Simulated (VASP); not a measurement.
Here is a VASP 6.6.1 calculation.

INCAR

```
SYSTEM = Y2AlSi2
PREC = Accurate
ENCUT = 520
EDIFF = 1E-7
ISMEAR = -1
SIGMA = 0.36
LREAL = Auto
LASPH = .True.
NELM = 100
ALGO = Normal
ISIF = 2
LWAVE = .False.
LCHARG = .True.
GGA = CA
LELF = .True.
LVHAR = .True.
NBANDS = 82
```

The input KPOINTS:

```
regular mesh
0
Gamma
  2 2 1
  0 0 0
```

File POSCAR:

```
Y2AlSi2
1.0
    8.3614690000      0.0000000000      0.0000000000
    0.0000000000      5.9335460000      0.0000000000
    0.0000000000      0.0000000000      8.9426430000
Y Al Si
8 4 8
Direct
    0.2075592220      0.0252462861      0.2682428450
   -0.0364170459      0.6324042992      0.2350535518
    0.6672392136     -0.0221789803      0.2717093817
    0.5096353284      0.4209961463      0.2161329710
    0.4837786279      0.5455590974      0.7637674902
    0.2827373994      0.0428580144      0.7403851412
   -0.0092926255      0.6128881448      0.7702309038
    0.7782962539      0.1310683359      0.7267538243
   -0.0031692996      0.1533315828     -0.0208663144
    0.4002406754     -0.1072377293      0.0215484393
    0.2491069452      0.5380930728      0.5108668656
    0.7174815813      0.6421960831      0.4688770423
    0.2860262951      0.2519572613     -0.0048755161
    0.0416553598      0.3007645007      0.4233200408
    0.7421303601      0.2880570910      0.0340391537
    0.4801787820      0.2699060562      0.5385991591
    0.5243337026      0.9117145127      0.5311964259
    0.1427500359      0.6447409357     -0.0088340774
   -0.0311189338      0.9626789781      0.5624399856
    0.7198017478      0.6501002942     -0.0457582842
```

Potentials or basis: VASP PAW LDA potentials, release 64 (Y_sv, Al, Si).

Run with:

```console
$ cat potpaw_LDA.64/Y_sv/POTCAR potpaw_LDA.64/Al/POTCAR potpaw_LDA.64/Si/POTCAR > POTCAR
$ mpirun -np 1 vasp_std > vasp.out
```

Estimate the band gap on the k mesh.

zero (bands 66 and 67 overlap by 0.11 eV).

Estimate the pressure.

3.9 GPa.

Stress tensor (GPa, compression positive):
```
 2.63 -2.74 -0.84
-2.74  4.87  2.05
-0.84  2.05  4.24
```

Caveat: the k points lie up to 0.70 Å⁻¹ apart; so wide a smearing shifts energies and pressures; forces of over 1 eV/Å act on the atoms, so gaps and moduli don't describe the material at rest.

Cost: the LDA single point behind this (20 atoms in its input) took 6.8 min of wall time on one MPI rank of Intel Xeon 6975P-C (Granite Rapids). The host was shared with other jobs.
